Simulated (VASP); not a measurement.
# Be3Se4 (P-4m2) in VASP: relaxation of cell and atoms with PBE

Aim: the relaxation of cell and atoms of Be3Se4 with PBE.

Program: VASP 6.6.1. These are calculated values, not measurements. Logs are shortened: lines on timing, memory, paths and dates and some standing lists are left out, and cuts for length are marked.

## Step 1: The cell of the first run

It takes space group P-4m2 (No. 115, tetragonal). The conventional cell has a = 3.561 Å, b = 3.561 Å, c = 10.775 Å, α = 90.00°, β = 90.00°, γ = 90.00°. Within 2.9 Å of Be (site symmetry -4m2) lie 4 Se at 2.21 Å. Be (site symmetry 2mm) has 4 Se at 2.19 to 2.24 Å within 2.9 Å. Se (site symmetry 2mm) has 4 Be at 2.21 to 2.24 Å within 2.9 Å. Within 2.9 Å of Se (site symmetry 2mm) lie 2 Be at 2.19 Å.

## Step 2: Relaxation of cell and atoms, PBE

INCAR

```
SYSTEM = Be3Se4
PREC = Accurate ; ENCUT = 600
EDIFF = 1E-7 ; ISMEAR = 0
SIGMA = 0.1 ; LREAL = .False.
LASPH = .True. ; NELM = 60
ALGO = Normal ; ISIF = 3
LWAVE = .False. ; LCHARG = .False.
GGA = PE ; IBRION = 2
NSW = 100 ; EDIFFG = -0.01
```

KPOINTS

```
Automatic mesh
0
Gamma
  10 10 4
  0 0 0
```

POSCAR

```
Be3Se4
1.0
    3.5609491262      0.0000000000      0.0000000000
    0.0000000000      3.5609491262      0.0000000000
    0.0000000000      0.0000000000     10.7749497642
Be Se
3 4
Direct
    0.0000000000      0.0000000000      0.0000000000
    0.5000000000      0.5000000000      0.2477284883
    0.5000000000      0.5000000000      0.7522715117
    0.5000000000      0.0000000000      0.8785327774
    0.0000000000      0.5000000000      0.1214672226
    0.5000000000      0.0000000000      0.3656745504
    0.0000000000      0.5000000000      0.6343254496
```

Potentials or basis: VASP PAW PBE potentials, release 64 (Be, Se).

The run is started by

```sh
> cat potpaw_PBE.64/Be/POTCAR potpaw_PBE.64/Se/POTCAR > POTCAR
> mpirun -np 1 vasp_std > vasp.out
```

OUTCAR:

```text
SYSTEM = Be3Se4
   PREC = Accurate
   ENCUT = 600
   EDIFF = 1E-7
   ISMEAR = 0
   LREAL = .False.
   LASPH = .True.
   NELM = 60
   ISIF = 3
   GGA = PE
   IBRION = 2
   NSW = 100
   EDIFFG = -0.01

 ion  position               nearest neighbor table
   1  0.000  0.000  0.000-   4 2.21   5 2.21   5 2.21   4 2.21
   2  0.500  0.500  0.248-   6 2.19   6 2.19   5 2.24   5 2.24
   3  0.500  0.500  0.752-   7 2.19   7 2.19   4 2.24   4 2.24
   4  0.500  0.000  0.879-   1 2.21   1 2.21   3 2.24   3 2.24
   5  0.000  0.500  0.121-   1 2.21   1 2.21   2 2.24   2 2.24
   6  0.500  0.000  0.366-   2 2.19   2 2.19
   7  0.000  0.500  0.634-   3 2.19   3 2.19

  LATTYP: Found a simple tetragonal cell.
 ALAT       =     3.5609491262
 C/A-ratio  =     3.0258645609

  Lattice vectors:

 A1 = (   3.5609491262,   0.0000000000,   0.0000000000)
 A2 = (   0.0000000000,   3.5609491262,   0.0000000000)
 A3 = (   0.0000000000,   0.0000000000,  10.7749497642)

Analysis of symmetry for initial positions (statically):
=====================================================================
 Subroutine PRICEL returns:
 Original cell was already a primitive cell.

 Routine SETGRP: Setting up the symmetry group for a
 simple tetragonal supercell.

 Subroutine GETGRP returns: Found  8 space group operations
 (whereof  8 operations were pure point group operations)
 out of a pool of 16 trial point group operations.

The static configuration has the point symmetry D_2d.

Analysis of symmetry for dynamics (positions and initial velocities):
=====================================================================
 Subroutine PRICEL returns:
 Original cell was already a primitive cell.

 Routine SETGRP: Setting up the symmetry group for a
 simple tetragonal supercell.

 Subroutine GETGRP returns: Found  8 space group operations
 (whereof  8 operations were pure point group operations)
 out of a pool of 16 trial point group operations.

The dynamic configuration has the point symmetry D_2d.

 Subroutine INISYM returns: Found  8 space group operations
 (whereof  8 operations are pure point group operations),
 and found     1 'primitive' translations

----------------------------------------------------------------------------------------

                                     Primitive cell

  volume of cell :     136.6302

  direct lattice vectors                    reciprocal lattice vectors
     3.560949126  0.000000000  0.000000000     0.280824006  0.000000000  0.000000000
     0.000000000  3.560949126  0.000000000     0.000000000  0.280824006  0.000000000
     0.000000000  0.000000000 10.774949764     0.000000000  0.000000000  0.092807857

  length of vectors
     3.560949126  3.560949126 10.774949764     0.280824006  0.280824006  0.092807857

  position of ions in fractional coordinates (direct lattice)
     0.000000000  0.000000000  0.000000000
     0.500000000  0.500000000  0.247728488
     0.500000000  0.500000000  0.752271512
     0.500000000  0.000000000  0.878532777
     0.000000000  0.500000000  0.121467223
     0.500000000  0.000000000  0.365674550
     0.000000000  0.500000000  0.634325450

  ion indices of the primitive-cell ions
   primitive index   ion index
                 1           1
                 2           2
                 3           3
                 4           4
                 5           5
                 6           6
                 7           7

----------------------------------------------------------------------------------------

 KPOINTS: Automatic mesh

Automatic generation of k-mesh.
 Grid dimensions read from file:
 generate k-points for:   10   10    4

 Generating k-lattice:

  Cartesian coordinates                     Fractional coordinates (reciprocal lattice)
     0.028082401  0.000000000  0.000000000     0.100000000  0.000000000  0.000000000
     0.000000000  0.028082401  0.000000000     0.000000000  0.100000000  0.000000000
     0.000000000  0.000000000  0.023201964     0.000000000  0.000000000  0.250000000

  Length of vectors
     0.028082401  0.028082401  0.023201964

  Shift w.r.t. Gamma in fractional coordinates (k-lattice)
     0.000000000  0.000000000  0.000000000

 Subroutine IBZKPT returns following result:
 ===========================================

 Found     63 irreducible k-points:

 Following reciprocal coordinates:
            Coordinates               Weight
  0.000000  0.000000  0.000000      1.000000
  0.100000  0.000000  0.000000      4.000000
  0.200000  0.000000  0.000000      4.000000
  0.300000  0.000000  0.000000      4.000000
  0.400000  0.000000  0.000000      4.000000
  0.500000  0.000000  0.000000      2.000000
[... 16 lines left out ...]
  0.100000  0.000000  0.250000      8.000000
  0.200000  0.000000  0.250000      8.000000
 [... further k-points ...]
   k-points           NKPTS =     63   k-points in BZ     NKDIM =     63   number of bands    NBANDS=     19
   number of dos      NEDOS =    301   number of ions     NIONS =      7
   total plane-waves  NPLWV =  70560
   dimension x,y,z NGX =    28 NGY =   28 NGZ =   90
   dimension x,y,z NGXF=    56 NGYF=   56 NGZF=  180
   ions per type =               3   4
   NGX,Y,Z   is equivalent  to a cutoff of  13.07, 13.07, 13.89 a.u.
   NGXF,Y,Z  is equivalent  to a cutoff of  26.14, 26.14, 27.77 a.u.
 SYSTEM =  Be3Se4
   PREC   = accura    normal or accurate (medium, high low for compatibility)
   ISTART =      0    job   : 0-new  1-cont  2-samecut
   ICHARG =      2    charge: 1-file 2-atom 10-const
   ISPIN  =      1    spin polarized calculation?
   LNONCOLLINEAR =      F non collinear calculations
   LSORBIT =      F    spin-orbit coupling
   LASPH  =      T    aspherical Exc in radial PAW
   ENCUT  =  600.0 eV  44.10 Ry    6.64 a.u.   7.11  7.11 21.52*2*pi/ulx,y,z
   NELM   =     60;   NELMIN=  2; NELMDL= -5     # of ELM steps
   EDIFF  = 0.1E-06   stopping-criterion for ELM
   LREAL  =      F    real-space projection
   EDIFFG = -.1E-01   stopping-criterion for IOM
   NSW    =    100    number of steps for IOM
   IBRION =      2    ionic relax: 0-MD 1-quasi-New 2-CG
   NFREE  =      1    steps in history (QN), initial steepest desc. (CG)
   ISIF   =      3    stress and relaxation
   ISYM   =      2    0-nonsym 1-usesym 2-fastsym
   POTIM  = 0.5000    time-step for ionic-motion
   TEBEG  =    0.0;   TEEND  =   0.0 temperature during run
   PSTRESS=    0.0 pullay stress
   NELECT =      30.0000    total number of electrons
   NUPDOWN=      -1.0000    fix difference up-down
   EMIN   =  10.00;   EMAX   =-10.00  energy-range for DOS
   EFERMI =   0.00;   METHOD = LEGACY
   ISMEAR =     0;   SIGMA  =   0.10  broadening in eV -4-tet -1-fermi 0-gaus
   EFERMI_NEDOS =   21; number of points for ismear=-14 and -15
   IALGO  =     38    algorithm
   IMIX   =      4    mixing-type and parameters
     AMIX     =   0.40;   BMIX     =  1.00
     AMIX_MAG =   1.60;   BMIX_MAG =  1.00
  volume/ion in A,a.u.               =      19.52       131.72
  Fermi-wavevector in a.u.,A,eV,Ry     =   0.987642  1.866373 13.271628  0.975437
  Thomas-Fermi vector in A             =   2.119111
   LORBIT       =      0    0 simple, 1 ext, 2 COOP (PROOUT), +10 PAW based schemes
   GGA     = PE    functional components
   LHFCALC =     F    Hartree Fock is set to
   AEXX    =    0.0000 exact exchange contribution
   IVDW    =     0    specifies the selected vdW correction
   LEPSILON=     F    determine dielectric tensor
   LRPA    =     F    only Hartree local field effects (RPA)
 conjugate gradient relaxation of ions
 non-spin polarized calculation
 Gauss-broadening in eV      SIGMA  =   0.10
  energy-cutoff  :      600.00
  volume of cell :      136.63
 maximum number of plane-waves:      4592
   NGX = 15   NGY = 15   NGZ = 43

--------------------------------------- Ionic step        1  -------------------------------------------

 number of electron      30.0000000 magnetization

 Free energy of the ion-electron system (eV)
  ---------------------------------------------------
  ext. energy  EPLUGINS =         0.00000000
  ---------------------------------------------------
  free energy    TOTEN  =       -28.52728238 eV

  energy without entropy =      -28.50692765  energy(sigma->0) =      -28.51710502

------------------------ aborting loop because EDIFF is reached ----------------------------------------

  FORCE on cell =-STRESS in cart. coord.  units (eV):
  Direction    XX          YY          ZZ          XY          YZ          ZX
  --------------------------------------------------------------------------------------
  -------------------------------------------------------------------------------------
  Total        0.1603928      0.1603928      0.2021603      0.0000000      0.0000000      0.0000000
  in kB        1.8808259      1.8808259      2.3706080      0.0000000      0.0000000      0.0000000
  external PRESSURE =       2.0440866 kB  Pullay stress =       0.0000000 kB
[... 104 lines left out ...]
  FREE ENERGIE OF THE ION-ELECTRON SYSTEM (eV)
  ---------------------------------------------------
  free  energy   TOTEN  =       -28.5276595102 eV

  energy  without entropy=      -28.5072959112  energy(sigma->0) =      -28.51747771

[... ionic steps 4 to 16 ...]

--------------------------------------- Ionic step       17  -------------------------------------------

 number of electron      30.0000000 magnetization

------------------------ aborting loop because EDIFF is reached ----------------------------------------
[... 77 lines left out ...]
--------------------------------------- Ionic step       19  -------------------------------------------

 number of electron      30.0000000 magnetization

 Free energy of the ion-electron system (eV)
  ---------------------------------------------------
  ext. energy  EPLUGINS =         0.00000000
  ---------------------------------------------------
  free energy    TOTEN  =       -28.52985583 eV

  energy without entropy =      -28.50926684  energy(sigma->0) =      -28.51956134

 E-fermi :   1.9549     XC(G=0):  -8.9461

 val. band max:        1.9522933469   @ k =   0.1000   0.0000   0.5000
 cond. band min:       1.9683571930   @ k =   0.4000   0.2000   0.5000
 fundamental gap:      0.0160638462
 Fermi energy:         1.9548945649

 k-point     1 :       0.0000    0.0000    0.0000
  band No.  band energies     occupation
      1     -11.5759      2.00000
      2     -10.8600      2.00000
      3     -10.1367      2.00000
      4      -9.7180      2.00000
      5      -2.5707      2.00000
      6      -0.6233      2.00000
[... 505 lines left out ...]
      6      -1.7640      2.00000
[... 11 lines left out ...]
     18       7.1138      0.00000
     19       7.3816      0.00000

 [... further k-points ...]

------------------------ aborting loop because EDIFF is reached ----------------------------------------

  FORCE on cell =-STRESS in cart. coord.  units (eV):
  Direction    XX          YY          ZZ          XY          YZ          ZX
  --------------------------------------------------------------------------------------
  -------------------------------------------------------------------------------------
  Total       -0.0360840     -0.0360840     -0.0337947      0.0000000      0.0000000      0.0000000
  in kB       -0.4113378     -0.4113378     -0.3852418      0.0000000      0.0000000      0.0000000
  external PRESSURE =      -0.4026391 kB  Pullay stress =       0.0000000 kB
[... 22 lines left out ...]
  FREE ENERGIE OF THE ION-ELECTRON SYSTEM (eV)
  ---------------------------------------------------
  free  energy   TOTEN  =       -28.5298558269 eV

  energy  without entropy=      -28.5092668443  energy(sigma->0) =      -28.51956134

 reached required accuracy - stopping structural energy minimisation
```

It took 14 min on 1 thread of Intel Xeon 6975P-C (Granite Rapids), shared host; peak memory 0.39 GiB.

Results:

```
Free energy                           : -28.5299 eV
Relaxed volume                        : 20.08 Å³/atom
Relaxed cell                          : a = 3.561 Å, b = 3.561 Å, c = 11.086 Å, α = 90.00°, β = 90.00°, γ = 90.00°
Space group after relaxing (to 0.1 Å) : P-4m2 (No. 115)
Energy gained by relaxing             : 0.4 meV/atom
Ionic steps                           : 19
Pressure after relaxing               : 0.0 GPa
Largest force after relaxing          : 0.010 eV/Å
Band gap on the k mesh                : zero (bands 15 and 16 overlap by 2.19 eV)
```

Forces in eV/Å, atoms in the order of the input:
```
Be   0.000  0.000  0.000
Be   0.000  0.000 -0.010
Be   0.000  0.000  0.010
Se   0.000  0.000 -0.006
Se   0.000  0.000  0.006
Se   0.000  0.000  0.003
Se   0.000  0.000 -0.003
```

Step by step:
```tsv
step	energy change (eV)	largest force (eV/Å)	pressure (GPa)	volume (Å³)
1	0.0000	0.0320	0.20	136.63
2	-0.0004	0.0235	-0.01	137.12
3	-0.0004	0.0244	-0.02	137.14
4	-0.0004	0.0187	-0.01	137.15
5	-0.0005	0.0207	0.01	137.17
6	-0.0006	0.0197	0.01	137.21
7	-0.0008	0.0170	0.02	137.32
8	-0.0010	0.0281	0.03	137.55
9	-0.0013	0.0699	0.05	138.00
10	-0.0013	0.0693	0.04	138.03
11	-0.0014	0.0673	0.04	138.11
12	-0.0015	0.0635	0.02	138.27
13	-0.0018	0.0556	-0.01	138.59
14	-0.0022	0.0398	-0.06	139.23
15	-0.0024	0.0103	-0.16	140.52
16	-0.0026	0.0112	0.01	140.56
17	-0.0026	0.0103	-0.02	140.55
18	-0.0026	0.0102	-0.03	140.55
19	-0.0026	0.0098	-0.04	140.55
```

Final structure:
```
Be Se
1.0
     3.56059    0.00000    0.00000
     0.00000    3.56059    0.00000
     0.00000    0.00000   11.08618
Be Se
3 4
Direct
  0.00000 0.00000 0.00000
  0.50000 0.50000 0.24128
  0.50000 0.50000 0.75872
  0.50000 0.00000 0.88215
  0.00000 0.50000 0.11785
  0.50000 0.00000 0.35613
  0.00000 0.50000 0.64387
```

Caveat: this functional lacks dispersion, which binds layers or chains, so the pressure and a relaxed spacing across them are unreliable.
